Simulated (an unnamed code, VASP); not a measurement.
Rb: VASP beside the unnamed code

```
Rb
1.0
    -2.71825    2.71825    2.99008
     2.71825   -2.71825    2.99008
     2.71825    2.71825   -2.99008
Rb
1
Direct
  0.00000 0.00000 0.00000
```

Alike in both runs: task single point; functional PBEsol; k mesh 14 × 14 × 14; occupations gaussian, width 0.15 eV; no spin polarisation.

```csv
,VASP,unnamed code
version,VASP 6.6.1,unnamed code
potentials or method,"VASP PAW PBE potentials, release 64 (Rb_sv)","scalar-relativistic, plane waves, PAW"
plane-wave cutoff (eV),520,420
valence electrons in the cell,9,9
```

|  | VASP | unnamed code | unnamed code less VASP |
| --- | --- | --- | --- |
| gap on the k mesh at the Fermi level (eV) | none | none | - |
| pressure (GPa) | -0.1 | -0.1 | 0.00 |

VASP's potentials were made for PBE, not for PBEsol. A gap of «none» marks a metal or a gap that the smearing closes.

Cost of the runs:

|  | VASP | unnamed code |
| --- | --- | --- |
| wall time | not given | 18 s |
| run on | 1 core | 1 thread |
| processor | Intel Xeon 6975P-C (Granite Rapids) | Arm Neoverse V1 |
| launch command | `mpirun -np 1 vasp_std > vasp.out` | `dft run input.yaml --threads 1 --pin off --max-ram 2560MiB --backend cpu --events-out ev --progress --plain --runs-dir out` |

Each time is that of a single run on a shared host, so it is rough. A run may also have computed things that aren't shown. The unnamed code was a development build.
